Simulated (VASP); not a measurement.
# K2BF6 (Fm-3m) in VASP: notebook, part 2 of 2

VASP 6.6.1.

**4. Single point, PBE+D3(BJ)**

Input file INCAR:

```
ALGO     = Normal         # electronic algorithm
EDIFF    = 1E-6           # SCF threshold, eV
ENCUT    = 600            # plane-wave cutoff, eV
GGA      = PE             # functional
GGA_COMPAT= False        
ISIF     = 2              # what is computed and relaxed
ISMEAR   = 1              # smearing method
IVDW     = 12             # dispersion correction
LASPH    = True           # aspherical terms in the spheres
LCHARG   = False          # write CHGCAR
LREAL    = False          # projectors in reciprocal space
LWAVE    = False          # write WAVECAR
NBANDS   = 42             # bands
NELM     = 120            # most SCF steps
PREC     = Accurate       # precision mode
SIGMA    = 0.0206         # smearing width, eV
```

Input file KPOINTS:

```
k-points
0
Gamma
  6 6 6
```

Input file POSCAR:

```
K2BF6
1.0
    0.0000000000      3.9497530000      3.9497530000
    3.9497530000      0.0000000000      3.9497530000
    3.9497530000      3.9497530000      0.0000000000
K B F
2 1 6
Direct
    0.2500000000      0.2500000000      0.2500000000
    0.7500000000      0.7500000000      0.7500000000
    0.0000000000      0.0000000000      0.0000000000
    0.7940000000      0.2060000000      0.2060000000
    0.2060000000      0.7940000000      0.2060000000
    0.2060000000      0.7940000000      0.7940000000
    0.7940000000      0.2060000000      0.7940000000
    0.2060000000      0.2060000000      0.7940000000
    0.7940000000      0.7940000000      0.2060000000
```

Potentials or basis: VASP PAW PBE potentials, release 64 (K_sv, B, F).

Command:

```
$ cat potpaw_PBE.64/K_sv/POTCAR potpaw_PBE.64/B/POTCAR potpaw_PBE.64/F/POTCAR > POTCAR
$ mpirun -np 1 vasp_std > vasp.out
```

OUTCAR:

```text
EDIFF = 1E-6
   ENCUT = 600
   GGA = PE
   ISIF = 2
   ISMEAR = 1
   IVDW = 12
   LASPH = True
   LREAL = False
   NELM = 120
   PREC = Accurate
 IVDW          = 12

 ion  position               nearest neighbor table
   1  0.250  0.250  0.250-   4 2.81   7 2.81   9 2.81   5 2.81   6 2.81   9 2.81   6 2.81   7 2.81
                             8 2.81   4 2.81   5 2.81   8 2.81
   2  0.750  0.750  0.750-   6 2.81   7 2.81   9 2.81   4 2.81   5 2.81   9 2.81   4 2.81   7 2.81
                             8 2.81   5 2.81   6 2.81   8 2.81
   3  0.000  0.000  0.000-   4 1.63   5 1.63   6 1.63   7 1.63   8 1.63   9 1.63
   4  0.794  0.206  0.206-   3 1.63   2 2.81   1 2.81   2 2.81   1 2.81
   5  0.206  0.794  0.206-   3 1.63   2 2.81   1 2.81   2 2.81   1 2.81
   6  0.206  0.794  0.794-   3 1.63   2 2.81   2 2.81   1 2.81   1 2.81
   7  0.794  0.206  0.794-   3 1.63   2 2.81   2 2.81   1 2.81   1 2.81
   8  0.206  0.206  0.794-   3 1.63   2 2.81   1 2.81   2 2.81   1 2.81
   9  0.794  0.794  0.206-   3 1.63   2 2.81   2 2.81   1 2.81   1 2.81

  LATTYP: Found a face centered cubic cell.
 ALAT       =     7.8995060000

  Lattice vectors:

 A1 = (   0.0000000000,   3.9497530000,   3.9497530000)
 A2 = (   3.9497530000,   0.0000000000,   3.9497530000)
[... 193 lines left out ...]
      3     -24.5874      2.00000
      4     -23.2704      2.00000
      5     -23.2704      2.00000
      6     -23.2704      2.00000
[... 709 lines left out ...]
     41      10.4154      0.00000
     42      10.6373      0.00000

------------------------ aborting loop because EDIFF is reached ----------------------------------------

 Edisp (eV)   -0.94436

 E8    (eV) :    -0.3778

  FORCE on cell =-STRESS in cart. coord.  units (eV):
  Direction    XX          YY          ZZ          XY          YZ          ZX
  --------------------------------------------------------------------------------------
  -------------------------------------------------------------------------------------
  Total      -0.26282    -0.26282    -0.26282     0.00000     0.00000     0.00000
  in kB      -3.41693    -3.41693    -3.41693     0.00000     0.00000     0.00000
  external pressure =       -3.42 kB  Pullay stress =        0.00 kB

 VOLUME and BASIS-vectors are now :
 -----------------------------------------------------------------------------
  energy-cutoff  :      600.00
  volume of cell :      123.24
      direct lattice vectors                 reciprocal lattice vectors
     0.000000000  3.949753000  3.949753000    -0.126590194  0.126590194  0.126590194
     3.949753000  0.000000000  3.949753000     0.126590194 -0.126590194  0.126590194
     3.949753000  3.949753000  0.000000000     0.126590194  0.126590194 -0.126590194

 POSITION                                       TOTAL-FORCE (eV/Angst)
 -----------------------------------------------------------------------------------
      1.97488      1.97488      1.97488        -0.000000     -0.000000     -0.000000
      5.92463      5.92463      5.92463         0.000000     -0.000000      0.000000
      0.00000      0.00000      0.00000         0.000000     -0.000000      0.000000
      1.62730      3.94975      3.94975        -0.211999     -0.000000      0.000000
      3.94975      1.62730      3.94975         0.000000     -0.211999      0.000000
      6.27221      3.94975      3.94975         0.211999     -0.000000      0.000000
      3.94975      6.27221      3.94975         0.000000      0.211999      0.000000
      3.94975      3.94975      1.62730         0.000000     -0.000000     -0.211999
      3.94975      3.94975      6.27221         0.000000     -0.000000      0.211999
 -----------------------------------------------------------------------------------
    total drift:                               -0.000000     -0.000000      0.000000

  FREE ENERGIE OF THE ION-ELECTRON SYSTEM (eV)
  ---------------------------------------------------
  free  energy   TOTEN  =       -41.1544456626 eV

  energy  without entropy=      -41.1549254790  energy(sigma->0) =      -41.15460560
```

stdout:

```text
POSCAR found type information on POSCAR K B F
 POSCAR found :  3 types and       9 ions
 scaLAPACK will be used
 LDA part: xc-table for (Slater+PW92), standard interpolation
 POSCAR, INCAR and KPOINTS ok, starting setup
 FFT: planning ... GRIDC
 FFT: planning ... GRID_SOFT
 FFT: planning ... GRID
 WAVECAR not read
 entering main loop
```

Wall time 95 s (1 thread of Intel Xeon 8481C, shared host); peak memory 0.37 GiB.

What came out:

```yaml
Free_energy: -41.1544 eV
Pressure: -0.3 GPa
Largest_force: 0.212 eV/Å
Band_gap_on_the_k_mesh: zero (an odd number of electrons rules out a gap without spin polarisation)
Dispersion_energy_per_atom: -0.105 eV
```

Forces in eV/Å, atoms in the order of the input:
```
K    0.000  0.000  0.000
K    0.000  0.000  0.000
B    0.000  0.000  0.000
F   -0.212  0.000  0.000
F    0.000 -0.212  0.000
F    0.212  0.000  0.000
F    0.000  0.212  0.000
F    0.000  0.000 -0.212
F    0.000  0.000  0.212
```

Levels at points of the mesh, in eV from the Fermi level:
```tsv
k point	band 27	band 28	band 29	band 30	band 31	band 32	band 33	band 34	band 35	band 36
(0.00, 0.00, 0.00)	-0.61	-0.61	-0.61	0.06	0.06	0.06	7.87	10.50	10.50	11.08
(0.50, 0.00, 0.00)	-0.80	-0.67	-0.67	-0.07	-0.07	-0.03	9.68	10.27	11.60	11.60
(0.50, 0.50, 0.00)	-0.90	-0.76	-0.76	-0.19	-0.19	0.04	10.38	10.51	11.28	11.54
```

Caveat: three body term missing; an odd number of electrons without spin polarisation forces a metal; a magnetic or distorted state may lie lower.
